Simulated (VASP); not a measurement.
SiO2: single point with LDA

Crystal: SiO2.

```xyz
18
Lattice="-2.5104 4.3482 5.5093 5.0208 0.0000 5.5093 2.5104 4.3482 0.0000" Properties=species:S:1:pos:R:3 pbc="T T T"
Si    3.8247    2.0718    7.3457
Si    1.3143    6.4199    7.3457
Si    1.3143    2.2764    0.0000
Si    1.3143    2.2764    5.5093
Si    4.9027    4.3482    3.6728
Si   -0.1181    4.3482    3.6728
O     3.9489    3.2356    2.9687
O     3.9489    3.2356    8.4779
O     5.8485    3.6586    4.8051
O     0.8277    3.6586    4.8051
O     0.2442    1.8021    1.1323
O     2.7546    6.1502    6.6415
O     3.9489    5.4607    4.3770
O     3.9489    5.4607    9.8863
O     2.7546    2.5461    6.2134
O     0.2442    6.8943    6.2134
O     0.8277    5.0377    2.5406
O     0.8277    5.0377    8.0499
```

```yaml
Program: VASP 6.6.1
Task: single point
Functional: LDA
Potentials_or_basis: VASP PAW LDA potentials, release 64 (Si, O)
Cutoff: 600 eV
k_mesh: 1 × 1 × 2, shifted
Occupations: fermi-dirac, width 0.01 eV
Spin: no spin polarisation
```

```yaml
Pressure: -6.6 GPa
Largest_force: 0.313 eV/Å
Band_gap_on_the_k_mesh: 5.95 eV
```

Forces in eV/Å, atoms in the order of the input:
```
Si   0.016 -0.025  0.003
Si   0.016 -0.025  0.004
Si   0.014  0.024 -0.001
Si   0.014  0.024 -0.001
Si  -0.027  0.002 -0.003
Si  -0.027  0.002 -0.002
O    0.279 -0.032 -0.132
O    0.279 -0.032 -0.132
O   -0.165 -0.227 -0.126
O   -0.165 -0.227 -0.126
O   -0.113  0.259 -0.128
O   -0.113  0.259 -0.128
O    0.277  0.031  0.130
O    0.277  0.031  0.130
O   -0.114 -0.258  0.123
O   -0.114 -0.258  0.123
O   -0.167  0.228  0.133
O   -0.167  0.228  0.133
```

Levels at points of the mesh, in eV from the valence-band top:
```csv
k point,band 46,band 47,band 48,band 49,band 50,band 51
"(0.25, 0.25, 0.12)",-0.35,-0.18,-0.07,5.95,8.07,8.61
```

It took 49 s on 1 thread of Intel(R) Xeon(R) Processor (Emerald Rapids), on a shared host, peak memory 0.28 GiB.

Caveat: the cell stands under tension; a shifted mesh leaves out Γ, where band edges can lie. A k mesh can miss the band edges.
